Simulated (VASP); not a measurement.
Crystal: NiO.

```
CELL_PARAMETERS angstrom
0.00000 2.13384 2.13384
2.13384 0.00000 2.13384
2.13384 2.13384 0.00000
ATOMIC_POSITIONS crystal
Ni 0.00000 0.00000 0.00000
O 0.50000 0.50000 0.50000
```

Base run:

- Program: VASP 6.6.1
- Functional: PBE
- Potentials or basis: VASP PAW PBE potentials, release 64 (Ni_sv_GW, O)
- Cutoff: 600 eV
- k mesh: 10 × 10 × 10
- Occupations: gaussian, width 0.05 eV
- Spin: no spin polarisation
- Hubbard terms: Ni d U = 6.2 eV

Its results: band gap on the k mesh zero (band 12 reaches 7.26 eV, above the bottom of band 13 at 4.70 eV); pressure -15.3 GPa.

Problem. The run is repeated on the same cell with these changes: potentials or basis from VASP PAW PBE potentials, release 64 (Ni_sv_GW, O) to VASP PAW PBE potentials, release 64 (Ni, O); cutoff from 600 eV to 520 eV; further incar settings from ALGO = Normal; EDIFF = 1e-06; NBANDS = 19 to ALGO = Normal; EDIFF = 1e-06; NBANDS = 15; valence electrons from 24 to 16. What comes out?

Solution. Band gap on the k mesh zero (band 8 reaches 7.64 eV, above the bottom of band 9 at 4.97 eV); pressure -20.1 GPa.

Caveats: the run has no spin polarisation; U without spin polarisation on a metal has little footing.

Of two timed runs behind this (PBE+U single point; inputs of 2 atoms), the shorter took 8.5 s of wall time and the longer 23 s, on one MPI rank of AMD EPYC 7R13 (Zen 3) or Intel Xeon Platinum 8488C (Sapphire Rapids). Launch command: `mpirun -np 1 vasp_std > vasp.out`. The hosts were shared with other jobs.
